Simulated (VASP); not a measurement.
# H20CO9 in VASP: notebook, part 2 of 2

VASP 6.6.1. Earlier steps stand in the parts before.

**4. Single point, PBE+D3(BJ)**

The input, INCAR:

```
PREC = Accurate ; ENCUT = 520
EDIFF = 1E-6 ; ISMEAR = -1
SIGMA = 0.02 ; LREAL = False
LASPH = True ; NELM = 120
ALGO = Normal ; ISIF = 2
LWAVE = False ; LCHARG = False
GGA = PE ; IVDW = 12
NBANDS = 60 ; GGA_COMPAT = False
```

The input, KPOINTS:

```
regular mesh
0
Gamma
  1 1 1
```

The input, POSCAR:

```
H20CO9
1.0
    6.7459970000      0.0000000000      0.0000000000
    0.0000000000      6.7459970000      0.0000000000
    0.0000000000      0.0000000000      6.7459970000
O H C
9 20 1
Direct
    0.3478507328      0.9545809167      0.7631192246
    0.7233178432      0.3945895618      0.5501188334
    0.0101838172      0.4507265568      1.0194193683
    0.5286246051      0.6550996094      0.2054848231
    0.1549659746      0.6806406822      0.3385563320
    0.7909134854      0.7709312649      0.8364664259
    0.7804035489      0.1429885012      0.0124666524
    0.9945601814     -0.0283427342      0.5503411875
    0.3853248082      0.2810110944      0.0928847137
    0.4383340224      1.0610588768      0.7693451391
    0.4257636047      0.8452716478      0.7195971181
    0.7287581065      0.5179812561      0.6212128467
    0.6832644604      0.4387787306      0.4182480366
    0.1390750693      0.3855323387      0.9908542800
   -0.0964275555      0.3471688469      0.9916251075
    0.3894309470      0.6996741920      0.2591314523
    0.5591167621      0.7488144451      0.0963386138
    0.0581085346      0.7916250185      0.3604063269
    0.1013045218      0.5873112603      0.2429440748
    0.8744741511      0.8359179525      0.7318265929
    0.8733475571      0.6772312528      0.9198195611
    0.6458200322      0.1955678308      0.0343166473
    0.7696564348      0.0042099040     -0.0334124074
    0.9438634497      0.1060925464      0.5375632394
    1.1253192078     -0.0153276084      0.6183518908
    0.3025942644      0.0236732984      0.2431664289
    0.4428996930      0.4172696786      0.1408390783
    0.4135193063      0.2003558555      0.3830123257
    0.1621998942      0.2698933901      0.3045361568
    0.3067300504      0.1918471058      0.2664987844
```

On the command line:

```
$ cat potpaw_PBE.64/O/POTCAR potpaw_PBE.64/H/POTCAR potpaw_PBE.64/C/POTCAR > POTCAR
$ mpirun -np 1 vasp_gam > vasp.out
```

Run time: 52 s. Hardware: 1 thread of Intel Xeon Platinum 8259CL at 2.50GHz (Skylake/Cascade Lake), shared host; peak memory 0.32 GiB.

Results (log left out):

```
Free energy                : -148.1403 eV
Pressure                   : -1.2 GPa
Largest force              : 2.210 eV/Å
Dispersion energy per atom : -0.034 eV
```

Forces in eV/Å, atoms in the order of the input:
```
O   -1.578 -0.387  0.120
O   -0.136 -0.641 -0.632
O   -0.307  0.065 -0.349
O   -1.262  0.693  0.010
O    0.113  0.856  0.439
O    0.089 -0.490  0.569
O   -0.399  0.192  0.221
O    0.210  0.011  0.288
O    1.140  1.892 -0.043
H    0.949  1.421  0.168
H    0.606 -1.001 -0.351
H    0.200  0.637  0.701
H    0.061 -0.005 -0.044
H   -0.417  0.151  0.041
H    1.064  0.098  0.347
H    1.063 -0.495 -0.404
H   -0.085 -0.657  0.463
H    0.656 -0.704  0.003
H   -0.678 -0.201 -0.500
H    0.008 -0.232  0.262
H   -0.113  0.517 -0.945
H   -0.221 -0.372  0.024
H    0.110  0.030 -0.197
H   -0.266  0.251 -0.016
H   -0.091 -0.084 -0.035
H   -0.722  1.383 -0.164
H   -0.507 -1.006 -0.893
H    0.526  0.540  1.111
H    0.801 -1.097 -0.020
C   -0.817 -1.365 -0.173
```

Stress tensor (GPa, compression positive):
```
-1.60  1.68 -0.02
 1.68 -1.86  0.29
-0.02  0.29 -0.19
```

Levels at points of the mesh, in eV from the Fermi level:
```csv
k point,band 35,band 36,band 37,band 38,band 39,band 40,band 41,band 42,band 43,band 44
"(0.00, 0.00, 0.00)",-1.11,-0.98,-0.77,-0.69,-0.56,4.16,6.90,7.16,7.45,7.62
```

Caveat: the k points lie up to 0.93 Å⁻¹ apart, too coarse for converged energies, forces and pressures.

**5. Single point, PBE+D3(BJ)**

The input, INCAR:

```
SYSTEM = H20CO9
PREC = Accurate
ENCUT = 520
EDIFF = 1E-6
ISMEAR = -1
SIGMA = 0.02
LREAL = .False.
LASPH = .True.
NELM = 120
ALGO = Normal
ISIF = 2
LWAVE = .False.
LCHARG = .False.
GGA = PE
IVDW = 12
NBANDS = 60
GGA_COMPAT = .False.
```

The input, KPOINTS:

```
regular mesh
0
Gamma
  1 1 1
  0 0 0
```

The input, POSCAR:

```
H20CO9
1.0
    6.7459970000      0.0000000000      0.0000000000
    0.0000000000      6.7459970000      0.0000000000
    0.0000000000      0.0000000000      6.7459970000
O H C
9 20 1
Direct
    0.3377113865      0.9446787480      0.7886306501
    0.7648239393      0.3783873607      0.4958199655
    0.0079306291      0.4907502924      1.0001486808
    0.5344651058      0.6156539945      0.2220427907
    0.1541803235      0.6571156198      0.3518531064
    0.7504746889      0.7362884982      0.8293807424
    0.7687670184      0.1837682406      0.0294989755
    0.9695824057      0.0039875499      0.5651054989
    0.3954938017      0.2945746937      0.0831900755
    0.3935519094      1.0753784800      0.8352953611
    0.4568338824      0.8641717451      0.7594281468
    0.7768162364      0.4143642519      0.6357548039
    0.7068488172      0.4982658605      0.4387490833
    0.1355766983      0.4266381974      0.9810558765
   -0.0852802039      0.3803144294      0.9908098091
    0.4107028212      0.6643940103      0.2604507532
    0.5866590216      0.6915508560      0.1152387112
    0.0898755217      0.7760157616      0.4085978692
    0.0665283427      0.6116219737      0.2434332538
    0.8022980147      0.8214204661      0.7242962011
    0.8608512574      0.6539137210      0.8589390123
    0.6296326547      0.2273644652      0.0338422920
    0.7571008407      0.0375037226     -0.0000592944
    0.9239849944      0.1291729006      0.5143642963
    1.0793956772      0.0205010468      0.6605398728
    0.3860363413      0.0309665124      0.2198637207
    0.4328937591      0.4268901987      0.1362141133
    0.4401573259      0.2120813276      0.3921140196
    0.1819597607      0.2079751888      0.2805219154
    0.3416099948      0.1824489397      0.2473170385
```

Potentials or basis: VASP PAW PBE potentials, release 64 (O, H, C).

On the command line:

```
$ cat potpaw_PBE.64/O/POTCAR potpaw_PBE.64/H/POTCAR potpaw_PBE.64/C/POTCAR > POTCAR
$ mpirun -np 1 vasp_gam > vasp.out
```

OUTCAR:

```text
SYSTEM = H20CO9
   PREC = Accurate
   ENCUT = 520
   EDIFF = 1E-6
   ISMEAR = -1
   LREAL = .False.
   LASPH = .True.
   NELM = 120
   ISIF = 2
   GGA = PE
   IVDW = 12
 IVDW          = 12

 ion  position               nearest neighbor table
   1  0.338  0.945  0.789-  11 0.99  10 1.01
   2  0.765  0.378  0.496-  13 0.98  12 0.98
   3  0.008  0.491  0.000-  14 0.97  15 0.98
   4  0.534  0.616  0.222-  16 0.93  17 0.95
   5  0.154  0.657  0.352-  18 0.99  19 0.99
   6  0.750  0.736  0.829-  21 0.95  20 0.98
   7  0.769  0.184  0.029-  22 0.98  23 1.01
   8  0.970  0.004  0.565-  24 0.96  25 0.99
   9  0.395  0.295  0.083-  27 0.99  30 1.39
  10  0.394  0.075  0.835-   1 1.01
  11  0.457  0.864  0.759-   1 0.99
  12  0.777  0.414  0.636-   2 0.98
  13  0.707  0.498  0.439-   2 0.98
  14  0.136  0.427  0.981-   3 0.97
  15  0.915  0.380  0.991-   3 0.98
[... 12 lines left out ...]
  28  0.440  0.212  0.392-  30 1.20
  29  0.182  0.208  0.281-  30 1.11
  30  0.342  0.182  0.247-  26 1.08  29 1.11  28 1.20   9 1.39

  LATTYP: Found a simple cubic cell.
 ALAT       =     6.7459970000

[... 216 lines left out ...]
 fundamental gap:      4.6117086658
 Fermi energy:        -2.9637431483

 k-point     1 :       0.0000    0.0000    0.0000
  band No.  band energies     occupation
      1     -23.5333      2.00000
      2     -22.9191      2.00000
      3     -22.6408      2.00000
      4     -22.2715      2.00000
      5     -22.0970      2.00000
      6     -21.9869      2.00000
[... 43 lines left out ...]
     50       6.1963      0.00000
     51       6.3694      0.00000
 [bands above 51 left out]

------------------------ aborting loop because EDIFF is reached ----------------------------------------

 Edisp (eV)   -1.01598

 E8    (eV) :    -0.2108

  FORCE on cell =-STRESS in cart. coord.  units (eV):
  Direction    XX          YY          ZZ          XY          YZ          ZX
  --------------------------------------------------------------------------------------
  -------------------------------------------------------------------------------------
  Total       2.02222     2.29193    -1.08765     0.34736    -2.22148    -2.83166
  in kB      10.55359    11.96116    -5.67627     1.81283   -11.59350   -14.77791
  external pressure =        5.61 kB  Pullay stress =        0.00 kB

 VOLUME and BASIS-vectors are now :
 -----------------------------------------------------------------------------
  energy-cutoff  :      520.00
  volume of cell :      307.00
      direct lattice vectors                 reciprocal lattice vectors
     6.745997000  0.000000000  0.000000000     0.148236058  0.000000000  0.000000000
     0.000000000  6.745997000  0.000000000     0.000000000  0.148236058  0.000000000
     0.000000000  0.000000000  6.745997000     0.000000000  0.000000000  0.148236058

 POSITION                                       TOTAL-FORCE (eV/Angst)
 -----------------------------------------------------------------------------------
      2.27820      6.37280      5.32010         0.997397      1.045504      0.345185
      5.15950      2.55260      3.34480         0.040141      0.078454      0.700680
      0.05350      3.31060      0.00100         0.238838      0.652070     -0.184408
      3.60550      4.15320      1.49790         2.264873     -1.426728      0.172652
      1.04010      4.43290      2.37360        -0.153916      0.452493     -0.017179
      5.06270      4.96700      5.59500        -1.677288      1.172300     -0.417805
[... 22 lines left out ...]
      1.22750      1.40300      1.89240         0.444969     -0.544442      0.086935
      2.30450      1.23080      1.66840         0.575854     -0.321792      3.099465
 -----------------------------------------------------------------------------------
    total drift:                               -0.001995     -0.000813      0.001704

  FREE ENERGIE OF THE ION-ELECTRON SYSTEM (eV)
  ---------------------------------------------------
  free  energy   TOTEN  =      -147.9882186837 eV

  energy  without entropy=     -147.9882186837  energy(sigma->0) =     -147.98821868
```

stdout:

```text
POSCAR found type information on POSCAR O H C
 POSCAR found :  3 types and      30 ions
 scaLAPACK will be used
 -----------------------------------------------------------------------------
|                                                                             |
|                                                                             |
|     You have a (more or less) 'large supercell' and for larger cells it     |
|     might be more efficient to use real-space projection operators.         |
|     Therefore, try LREAL= Auto in the INCAR file.                           |
|     Mind: For very accurate calculation, you might also keep the            |
|     reciprocal projection scheme (i.e. LREAL=.FALSE.).                      |
|                                                                             |
 -----------------------------------------------------------------------------

 LDA part: xc-table for (Slater+PW92), standard interpolation
 POSCAR, INCAR and KPOINTS ok, starting setup
 FFT: planning ... GRIDC
 FFT: planning ... GRID_SOFT
 FFT: planning ... GRID
 WAVECAR not read
 entering main loop
```

It took 58 s on 1 thread of Intel Xeon Platinum 8259CL at 2.50GHz (Skylake/Cascade Lake), shared host; peak memory 0.32 GiB.

What came out:

```yaml
Free_energy: -147.9882 eV
Pressure: 0.6 GPa
Largest_force: 3.315 eV/Å
Dispersion_energy_per_atom: -0.034 eV
```

Forces in eV/Å, atoms in the order of the input:
```
O    0.997  1.046  0.345
O    0.040  0.078  0.701
O    0.239  0.652 -0.184
O    2.265 -1.427  0.173
O   -0.154  0.452 -0.017
O   -1.677  1.172 -0.418
O    0.129 -1.860 -0.487
O    0.353 -1.379  0.562
O    0.125  0.380 -1.231
H   -0.574 -1.173 -0.355
H   -0.562  0.238  0.108
H   -0.010 -0.116 -0.193
H   -0.072 -0.132 -0.447
H    0.475 -0.041 -0.055
H   -0.448 -0.846  0.356
H   -2.848  1.352  1.025
H    0.407  0.737 -1.026
H    0.163 -0.213 -0.109
H    0.172 -0.012  0.127
H    0.136  0.500 -0.344
H    1.543 -1.136  0.822
H   -0.492  0.237  0.213
H    0.489  1.346  0.116
H   -0.215  0.911 -0.145
H   -0.131  0.117 -0.468
H   -0.623 -0.802 -0.297
H    0.540  0.497 -0.181
H   -1.287  0.287 -1.779
H    0.445 -0.544  0.087
C    0.576 -0.322  3.099
```

Stress tensor (GPa, compression positive):
```
 1.06  0.18 -1.48
 0.18  1.20 -1.16
-1.48 -1.16 -0.57
```

Levels at points of the mesh, in eV from the Fermi level:
| k point | band 36 | band 37 | band 38 | band 39 | band 40 | band 41 | band 42 | band 43 |
| --- | --- | --- | --- | --- | --- | --- | --- | --- |
| (0.00, 0.00, 0.00) | -1.13 | -1.07 | -0.74 | -0.56 | 4.06 | 6.96 | 7.10 | 7.25 |

Caveat: the k points lie up to 0.93 Å⁻¹ apart, too coarse for converged energies, forces and pressures; the atoms stand as in a frame of molecular dynamics.

**6. Summary**

| cell | pressure (GPa) | largest force (eV/Å) |
| --- | --- | --- |
| as given, atomic positions A | 0.6 | 3.36 |
| as given, atomic positions B | -0.7 | 3.23 |
| as given, atomic positions C | -1.2 | 2.21 |
| as given, atomic positions D | 0.6 | 3.32 |

Alike in all rows: task single point; level PBE+D3(BJ); potentials or basis VASP PAW PBE potentials, release 64 (O, H, C); no spin polarisation; k mesh 1 × 1 × 1; cutoff (eV) 520; smearing fermi-dirac 0.02 eV.

Caveats: all runs use coarse meshes; the atoms stand as in a frame of molecular dynamics (at least some runs).

Absolute energies hang on the potentials; compare differences alone.
